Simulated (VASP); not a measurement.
# Si in VASP: a series of runs, part 2 of 2

VASP 6.6.1. The steps go on from the part before.

## 3. Single point, PBE

Contents of INCAR:

```
SYSTEM = Si
PREC = Accurate
ENCUT = 400
EDIFF = 1E-6
ISMEAR = -1
SIGMA = 0.218
LREAL = Auto
LASPH = .TRUE.
NELM = 120
ALGO = Normal
ISIF = 2
LWAVE = .FALSE.
LCHARG = .FALSE.
GGA = PE
NBANDS = 56
ISYM = -1
GGA_COMPAT = .FALSE.
```

Contents of KPOINTS:

```
explicit points
1
Reciprocal
  0.25000000   0.25000000   0.25000000 1
```

Contents of POSCAR:

```
Si
1.0
    7.2812860000      0.0138440000     -0.2431290000
    0.0138440000      7.4715990000     -0.0584000000
   -0.2431290000     -0.0584000000      7.1523540000
Si
20
Direct
    0.0982372993      1.4704944644      0.5153247746
    0.3402081760      0.6435792050      1.0050785377
    0.8972192759      0.0881947887      0.0238561460
    0.2067129251      0.3789426165      0.2195378131
    0.6961982271      0.9171596001      0.6057177958
    1.0466301087      0.7617462761     -0.2235571514
    0.0743270624      0.8840331579      0.1069561994
    0.1553581702      0.8776161088      0.4629352598
   -0.0142080974      0.4240300287      0.8546000314
    0.4816177748      0.4833247102      0.7952729145
   -0.1441529367      0.3303618662      0.2844817767
    0.8030867949      0.1979251981      0.6695487277
    0.3899434744      0.8552619618      0.7892773296
    0.5978368023      0.2233210000     -0.0685545751
    0.8210283891      0.6775511024      0.3329530104
    0.4248274162      0.6274738491      0.4782755912
    0.6641065556      0.7509956135      0.0292459946
    0.5353348992      0.4456521362      0.1958430083
    0.6716961015      0.0616561496      0.2216436044
    0.2463320786      0.1672099863      0.9173491042
```

Potentials or basis: VASP PAW PBE potentials, release 64 (Si).

Launch:

```sh
$ cat potpaw_PBE.64/Si/POTCAR > POTCAR
$ mpirun -np 1 vasp_std > vasp.out
```

OUTCAR:

```text
SYSTEM = Si
   PREC = Accurate
   ENCUT = 400
   EDIFF = 1E-6
   ISMEAR = -1
   LREAL = Auto
   LASPH = .TRUE.
   NELM = 120
   ISIF = 2
   GGA = PE
   ISYM = -1

 ion  position               nearest neighbor table
   1  0.098  0.470  0.515-   4 2.40  11 2.55   9 2.64  16 2.69  15 2.80   6 2.89   8 3.10
   2  0.340  0.644  0.005-  10 2.21  13 2.28  18 2.42  17 2.49   4 2.74   6 2.76   7 2.76
   3  0.897  0.088  0.024-   7 2.06  19 2.25  14 2.45  11 2.61  12 2.72  20 2.77   9 2.90  17 3.05

   4  0.207  0.379  0.220-   1 2.40  18 2.46  11 2.66  20 2.69   2 2.74  16 2.99   9 3.00
   5  0.696  0.917  0.606-  12 2.27  13 2.71  15 2.82  19 2.96   6 2.99  16 3.03
   6  0.047  0.762  0.776-   7 2.52   8 2.59  13 2.59   9 2.64   2 2.76   1 2.89   5 2.99
   7  0.074  0.884  0.107-   3 2.06   6 2.52   8 2.58   2 2.76  20 2.87  15 2.98
   8  0.155  0.878  0.463-   7 2.58   6 2.59  16 2.70  13 2.81  15 2.95   1 3.10
   9  0.986  0.424  0.855-  12 2.47   6 2.64   1 2.64  20 2.71   3 2.90   4 3.00
  10  0.482  0.483  0.795-   2 2.21  14 2.32  16 2.54  13 2.86  17 2.86  18 2.89  20 3.10
  11  0.856  0.330  0.284-  19 2.44  18 2.53   1 2.55   3 2.61  15 2.63   4 2.66  12 2.99  14 3.14

  12  0.803  0.198  0.670-   5 2.27   9 2.47  14 2.48   3 2.72  11 2.99
  13  0.390  0.855  0.789-   2 2.28   6 2.59  17 2.67   5 2.71  20 2.72  16 2.80   8 2.81  10 2.86

  14  0.598  0.223  0.931-  10 2.32  19 2.45   3 2.45  12 2.48  18 2.56  20 2.59  11 3.14
  15  0.821  0.678  0.333-  17 2.46  11 2.63   1 2.80   5 2.82  18 2.83   8 2.95   7 2.98
  16  0.425  0.627  0.478-  10 2.54  18 2.59   1 2.69   8 2.70  13 2.80   4 2.99   5 3.03
  17  0.664  0.751  0.029-  15 2.46   2 2.49  13 2.67  19 2.68  18 2.79  10 2.86   3 3.05
  18  0.535  0.446  0.196-   2 2.42   4 2.46  11 2.53  14 2.56  16 2.59  17 2.79  15 2.83  10 2.89
                            19 3.04
  19  0.672  0.062  0.222-   3 2.25  11 2.44  14 2.45  17 2.68   5 2.96  18 3.04
  20  0.246  0.167  0.917-  14 2.59   4 2.69   9 2.71  13 2.72   3 2.77   7 2.87  10 3.10

IMPORTANT INFORMATION: All symmetrisations will be switched off!
NOSYMM: (Re-)initialisation of all symmetry stuff for point group C_1.

----------------------------------------------------------------------------------------

                                     Primitive cell

  volume of cell :     388.6410

  direct lattice vectors                    reciprocal lattice vectors
     7.281286000  0.013844000 -0.243129000     0.137494796 -0.000218244  0.004672060
     0.013844000  7.471599000 -0.058400000    -0.000218244  0.133849048  0.001085478
    -0.243129000 -0.058400000  7.152354000     0.004672060  0.001085478  0.139981789

  length of vectors
     7.285357176  7.471840057  7.156723413     0.137574324  0.133853627  0.140063941

  position of ions in fractional coordinates (direct lattice)
     0.098237299  0.470494464  0.515324775
     0.340208176  0.643579205  0.005078538
     0.897219276  0.088194789  0.023856146
     0.206712925  0.378942616  0.219537813
     0.696198227  0.917159600  0.605717796
     0.046630109  0.761746276  0.776442849
[... 12 lines left out ...]
     0.671696101  0.061656150  0.221643604
     0.246332079  0.167209986  0.917349104

  ion indices of the primitive-cell ions
   primitive index   ion index
                 1           1
                 2           2
                 3           3
                 4           4
                 5           5
                 6           6
[... 12 lines left out ...]
                19          19
                20          20

----------------------------------------------------------------------------------------

 KPOINTS: explicit points

Read explicit list of k-points.

 Found      1 k-points:

 Following reciprocal coordinates:
            Coordinates               Weight
  0.250000  0.250000  0.250000      1.000000
   k-points           NKPTS =      1   k-points in BZ     NKDIM =      1   number of bands    NBANDS=     56
   number of dos      NEDOS =    301   number of ions     NIONS =     20
   total plane-waves  NPLWV = 115200
   dimension x,y,z NGX =    48 NGY =   50 NGZ =   48
   dimension x,y,z NGXF=    96 NGYF=  100 NGZF=   96
   ions per type =              20
   NGX,Y,Z   is equivalent  to a cutoff of  10.95, 11.12, 11.15 a.u.
   NGXF,Y,Z  is equivalent  to a cutoff of  21.91, 22.25, 22.30 a.u.
 SYSTEM =  Si
   PREC   = accura    normal or accurate (medium, high low for compatibility)
   ISTART =      0    job   : 0-new  1-cont  2-samecut
   ICHARG =      2    charge: 1-file 2-atom 10-const
   ISPIN  =      1    spin polarized calculation?
   LNONCOLLINEAR =      F non collinear calculations
   LSORBIT =      F    spin-orbit coupling
   LASPH  =      T    aspherical Exc in radial PAW
   ENCUT  =  400.0 eV  29.40 Ry    5.42 a.u.  11.88 12.18 11.67*2*pi/ulx,y,z
   NELM   =    120;   NELMIN=  2; NELMDL= -5     # of ELM steps
   EDIFF  = 0.1E-05   stopping-criterion for ELM
   LREAL  =      T    real-space projection
   EDIFFG = 0.1E-04   stopping-criterion for IOM
   NSW    =      0    number of steps for IOM
   IBRION =     -1    ionic relax: 0-MD 1-quasi-New 2-CG
   NFREE  =      0    steps in history (QN), initial steepest desc. (CG)
   ISIF   =      2    stress and relaxation
   ISYM   =     -1    0-nonsym 1-usesym 2-fastsym
   POTIM  = 0.5000    time-step for ionic-motion
   TEBEG  =    0.0;   TEEND  =   0.0 temperature during run
   PSTRESS=    0.0 pullay stress
   NELECT =      80.0000    total number of electrons
   NUPDOWN=      -1.0000    fix difference up-down
   EMIN   =  10.00;   EMAX   =-10.00  energy-range for DOS
   EFERMI =   0.00;   METHOD = LEGACY
   ISMEAR =    -1;   SIGMA  =   0.22  broadening in eV -4-tet -1-fermi 0-gaus
   EFERMI_NEDOS =   21; number of points for ismear=-14 and -15
   IALGO  =     38    algorithm
   IMIX   =      4    mixing-type and parameters
     AMIX     =   0.40;   BMIX     =  1.00
     AMIX_MAG =   1.60;   BMIX_MAG =  1.00
  volume/ion in A,a.u.               =      19.43       131.13
  Fermi-wavevector in a.u.,A,eV,Ry     =   0.966619  1.826645 12.712633  0.934352
  Thomas-Fermi vector in A             =   2.096436
   LORBIT       =      0    0 simple, 1 ext, 2 COOP (PROOUT), +10 PAW based schemes
   GGA     = PE    functional components
   LHFCALC =     F    Hartree Fock is set to
   AEXX    =    0.0000 exact exchange contribution
   IVDW    =     0    specifies the selected vdW correction
   LEPSILON=     F    determine dielectric tensor
   LRPA    =     F    only Hartree local field effects (RPA)
 non-spin polarized calculation
  energy-cutoff  :      400.00
  volume of cell :      388.64
 maximum number of plane-waves:      7064
 NGX is ok and might be reduce to    48

 number of electron      80.0000001 magnetization

 Free energy of the ion-electron system (eV)
  ---------------------------------------------------
  ext. energy  EPLUGINS =         0.00000000
  ---------------------------------------------------
  free energy    TOTEN  =       -95.20848843 eV

  energy without entropy =      -93.95174694  energy(sigma->0) =      -94.58011768

 E-fermi :   6.3106     XC(G=0):  -9.7097

 val. band max:        6.1553837908   @ k =   0.2500   0.2500   0.2500
 cond. band min:       6.4405684420   @ k =   0.2500   0.2500   0.2500
 fundamental gap:      0.2851846512
 Fermi energy:         6.3105982306

 k-point     1 :       0.2500    0.2500    0.2500
  band No.  band energies     occupation
      1      -6.2863      2.00000
      2      -5.4645      2.00000
      3      -4.8085      2.00000
      4      -4.1185      2.00000
      5      -3.8233      2.00000
      6      -3.0275      2.00000
[... 44 lines left out ...]
     51       8.5685      0.00006
     52       8.7527      0.00003
 [bands above 52 left out]

------------------------ aborting loop because EDIFF is reached ----------------------------------------

  FORCE on cell =-STRESS in cart. coord.  units (eV):
  Direction    XX          YY          ZZ          XY          YZ          ZX
  --------------------------------------------------------------------------------------
  -------------------------------------------------------------------------------------
  Total       -0.8846483     -3.4142390     -7.7623600     -3.3403335      3.8857219      9.9289469
  in kB       -3.6469740    -14.0752438    -32.0004279    -13.7705673     16.0189382     40.9322100
  external PRESSURE =     -16.5742152 kB  Pullay stress =       0.0000000 kB

 VOLUME and BASIS-vectors are now :
 -----------------------------------------------------------------------------
  energy-cutoff  :      400.00
  volume of cell :      388.64
      direct lattice vectors                 reciprocal lattice vectors
     7.281286000  0.013844000 -0.243129000     0.137494796 -0.000218244  0.004672060
     0.013844000  7.471599000 -0.058400000    -0.000218244  0.133849048  0.001085478
    -0.243129000 -0.058400000  7.152354000     0.004672060  0.001085478  0.139981789

 POSITION                                       TOTAL-FORCE (eV/Angst)
 -----------------------------------------------------------------------------------
      0.59652      3.48661      3.63442        -0.303867      0.796038      0.283076
      2.48483      4.81298     -0.08398        -2.002183      0.385315      1.860507
      6.52833      0.66998     -0.05266        -1.039185      2.862351     -2.184956
      1.45701      2.82135      1.49782         0.189626     -0.456710     -0.982982
      4.93465      6.82691      4.10948        -0.044848     -1.359881     -0.446881
      0.16130      5.64676      5.49757        -0.134650     -0.148527     -0.486097
[... 12 lines left out ...]
      4.83778      0.45703      1.41836        -1.580957     -1.078669      1.282250
      1.57289      1.19916      6.49155         0.122493      0.215466      0.585093
 -----------------------------------------------------------------------------------
    total drift:                               -0.000575     -0.005197      0.001228

  FREE ENERGIE OF THE ION-ELECTRON SYSTEM (eV)
  ---------------------------------------------------
  free  energy   TOTEN  =       -95.2084884257 eV

  energy  without entropy=      -93.9517469404  energy(sigma->0) =      -94.58011768
```

Run time: 62 s. Hardware: 1 thread of Intel Xeon 8259CL, shared host; peak memory 0.27 GiB.

What came out:

```yaml
Free_energy: -95.2085 eV
Pressure: -1.7 GPa
Largest_force: 4.261 eV/Å
```

Forces in eV/Å, atoms in the order of the input:
```
Si  -0.304  0.796  0.283
Si  -2.002  0.385  1.861
Si  -1.039  2.862 -2.185
Si   0.190 -0.457 -0.983
Si  -0.045 -1.360 -0.447
Si  -0.135 -0.149 -0.486
Si   2.899 -2.948  1.027
Si   0.476 -0.954  0.468
Si   0.905 -0.268 -0.244
Si   0.116 -0.202 -1.611
Si   0.429  0.361  0.836
Si   0.420  1.014 -0.067
Si   0.338  1.371 -1.553
Si  -0.889 -0.289 -0.362
Si   0.015  0.266  0.623
Si  -0.509  0.091  0.320
Si  -0.006  0.122  0.091
Si   0.599  0.222  0.562
Si  -1.581 -1.079  1.282
Si   0.122  0.215  0.585
```

Levels at points of the mesh, in eV from the Fermi level:
```
           k point  band 37  band 38  band 39  band 40  band 41  band 42  band 43  band 44
(0.25, 0.25, 0.25)    -0.77    -0.54    -0.47    -0.16     0.13     0.41     0.65     0.92
```

Caveat: the atoms stand as in a frame of molecular dynamics.

## 4. Single point, PBE

Contents of INCAR:

```
PREC     = Accurate       # precision mode
ENCUT    = 400            # plane-wave cutoff, eV
EDIFF    = 1E-6           # SCF threshold, eV
ISMEAR   = -1             # smearing method
SIGMA    = 0.218          # smearing width, eV
LREAL    = Auto         
LASPH    = T              # aspherical terms in the spheres
NELM     = 120            # most SCF steps
ALGO     = Normal         # electronic algorithm
ISIF     = 2              # what is computed and relaxed
LWAVE    = F              # write WAVECAR
LCHARG   = T              # write CHGCAR
GGA      = PE             # functional
LELF     = T              # ELF
LVHAR    = T            
ISYM     = -1           
NBANDS   = 56             # bands
GGA_COMPAT= F
```

KPOINTS is that of step 3.

Contents of POSCAR:

```
Si
1.0
    7.2812860000      0.0138440000     -0.2431290000
    0.0138440000      7.4715990000     -0.0584000000
   -0.2431290000     -0.0584000000      7.1523540000
Si
20
Direct
    0.1476220268      1.4858107464      0.4588829836
    0.3317738745      0.4898109786      1.1190290374
    0.9211498425     -0.1154899474      0.1720346374
    0.0098176734      0.5423413449      0.0125507904
    0.6959465147      0.9188887123      0.5427682803
    1.0514433353      0.9632282026     -0.3629613560
    0.1392019154      0.7462513016     -0.1636371608
    0.4278440206      0.7250829847      0.5163420512
    0.0324983974      0.3143082810      0.7505538605
    0.7390603318      0.7784921596      0.8174964412
   -0.3918164932      0.2986241656      0.2100292714
    0.8891154836      0.1601564503      0.4528885029
    0.3832912980      0.8807456840      0.8317954869
    0.4806136361      0.2758470384     -0.1241597410
    0.9117798582      0.6898996379      0.4125706395
    0.5920560161      0.5171019806      0.7242819277
    0.5265107815      0.7771909989      0.1913100210
    0.3868217730      0.3012733034      0.3973026156
    0.3139576250      0.0439019805      0.1593394397
   -0.0200678032      0.2502366461      1.0686995855
```

Launch:

```sh
$ cat potpaw_PBE.64/Si/POTCAR > POTCAR
$ mpirun -np 1 vasp_std > vasp.out
```

Run time: 61 s. Hardware: 1 thread of Intel Xeon 8259CL, shared host; peak memory 0.27 GiB.

The run converged. Its results:

```yaml
Free_energy: -93.4159 eV
Pressure: 0.7 GPa
Largest_force: 4.895 eV/Å
```

Forces in eV/Å, atoms in the order of the input:
```
Si  -0.151  0.019  1.029
Si   0.549  0.288 -0.429
Si   0.042  0.757 -1.318
Si  -0.716  1.076  0.772
Si   0.376  0.613 -1.360
Si   0.495  0.061 -0.429
Si  -3.364 -2.205  0.571
Si  -0.993 -0.924  0.175
Si   0.039 -0.131 -0.982
Si   0.374  0.213  2.446
Si   1.733 -0.204 -1.822
Si  -0.359  0.690 -0.968
Si   4.216  2.486 -0.068
Si  -0.766 -0.467  1.040
Si  -0.496  0.039  0.401
Si  -0.039 -0.152 -1.139
Si   0.000  0.049 -0.184
Si  -0.861 -0.804  1.450
Si  -0.225  0.141 -0.084
Si   0.145 -1.546  0.899
```

Stress tensor (GPa, compression positive):
```
 1.62  3.25  1.51
 3.25 -1.05 -1.63
 1.51 -1.63  1.59
```

Levels at points of the mesh, in eV from the Fermi level:
| k point | band 38 | band 39 | band 40 | band 41 | band 42 | band 43 |
| --- | --- | --- | --- | --- | --- | --- |
| (0.25, 0.25, 0.25) | -0.42 | -0.25 | -0.05 | 0.08 | 0.25 | 0.43 |

Caveat: the atoms stand as in a frame of molecular dynamics.

## 5. The runs side by side

```csv
cell,pressure (GPa),largest force (eV/Å)
"as given, atomic positions A",-1.1,5.50
"as given, atomic positions B",-1.7,4.26
"as given, atomic positions C",0.7,4.89
```

Alike in all rows: task single point; level PBE; potentials or basis VASP PAW PBE potentials, release 64 (Si); no spin polarisation; k mesh 1 × 1 × 1, shifted; cutoff (eV) 400; smearing fermi-dirac 0.218 eV.

Caveats: the atoms stand as in a frame of molecular dynamics.

Absolute energies hang on the potentials; compare differences alone.
